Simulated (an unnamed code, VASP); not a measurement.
## Two plane-wave programs on NaRu

```
Na Ru
1.0
     2.70314    0.00000    0.00000
    -1.35157    2.34099    0.00000
     0.00000    0.00000    5.23139
Na Ru
1 1
Direct
  0.66667 0.33333 0.00000
  0.00000 0.00000 0.50000
```

Alike in both runs: functional PBE; k mesh 24 × 24 × 12; occupations gaussian, width 0.1 eV; no spin polarisation.

The unnamed code relaxed the structure, and its values are those at the end. VASP's run is a single point on that final structure, the one shown.

|  | VASP | unnamed code |
| --- | --- | --- |
| version | VASP 6.6.1 | unnamed code |
| potentials or method | VASP PAW PBE potentials, release 64 (Na_pv, Ru_pv) | scalar-relativistic, plane waves, PAW |
| plane-wave cutoff (eV) | 520 | 420 |
| valence electrons in the cell | 21 | 25 |

The unnamed code gave:

```
gap on the k mesh at the Fermi level (eV) : none
pressure (GPa)                            : 0.0
```

Q: Which values does VASP return?

A: gap on the k mesh at the Fermi level (eV): none; pressure (GPa): -0.1.

A gap of «none» marks a metal or a gap that the smearing closes. VASP's potentials hold 21 valence electrons a cell and the unnamed code's 25, so a difference there can come from the potentials and not from the codes.

Time and hardware:

|  | unnamed code | VASP |
| --- | --- | --- |
| wall time | 72 s | not given |
| run on | 1 thread | 1 core |
| processor | Intel Xeon Platinum 8488C (Sapphire Rapids) | Intel Xeon 6975P-C (Granite Rapids) |
| launch command | `dft run input.yaml --threads 1 --pin off --max-ram 2560MiB --backend cpu --events-out ev --progress --plain --runs-dir out` | `mpirun -np 1 vasp_std > vasp.out` |

Each time is that of a single run on a shared host, so it is rough. The unnamed code's time covers its whole relaxation, of 4 steps. The unnamed code was a development build.
